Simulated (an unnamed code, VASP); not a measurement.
**One calculation of SiO, two programs**

```
Si O
1.0
     4.43482    0.00000    0.00000
     0.00000    2.67474    0.00000
     0.00000    0.00000   21.71438
Si O
4 4
Direct
  0.16798 0.25000 0.30428
  0.66798 0.75000 0.20724
  0.66798 0.00000 0.59704
  0.16798 0.50000 0.50000
  0.39202 0.75000 0.26992
  0.89202 0.25000 0.24160
  0.44395 0.50000 0.56268
  0.94395 0.00000 0.53436
```

Alike in both runs: task single point; functional PBE; dispersion D3(BJ); k mesh 6 × 10 × 1; occupations gaussian, width 0.05 eV; no spin polarisation.

|  | VASP | unnamed code |
| --- | --- | --- |
| version | VASP 6.6.1 | unnamed code |
| potentials or method | VASP PAW PBE potentials, release 64 (Si, O), cutoff 520 eV | scalar-relativistic, plane waves, PAW |
| valence electrons in the cell | 40 | 40 |

|  | VASP | unnamed code | unnamed code less VASP |
| --- | --- | --- | --- |
| gap on the k mesh at the Fermi level (eV) | 1.19 | 1.17 | -0.016 |
| least direct gap on the mesh (eV) | 1.19 | 1.17 | -0.016 |
| rms of the force components (eV/Å) | 0.017 | 0.017 | 0.0000 |

How long it took:

- unnamed code: 28 s of wall time on 1 thread of an Arm Neoverse V2, started by `dft run input.yaml --threads 1 --pin off --max-ram 3072MiB --backend cpu --events-out ev --progress --plain --runs-dir out`.

Each time is that of a single run on a shared host, so it is rough. A run may also have computed things that aren't shown. The unnamed code was a development build.
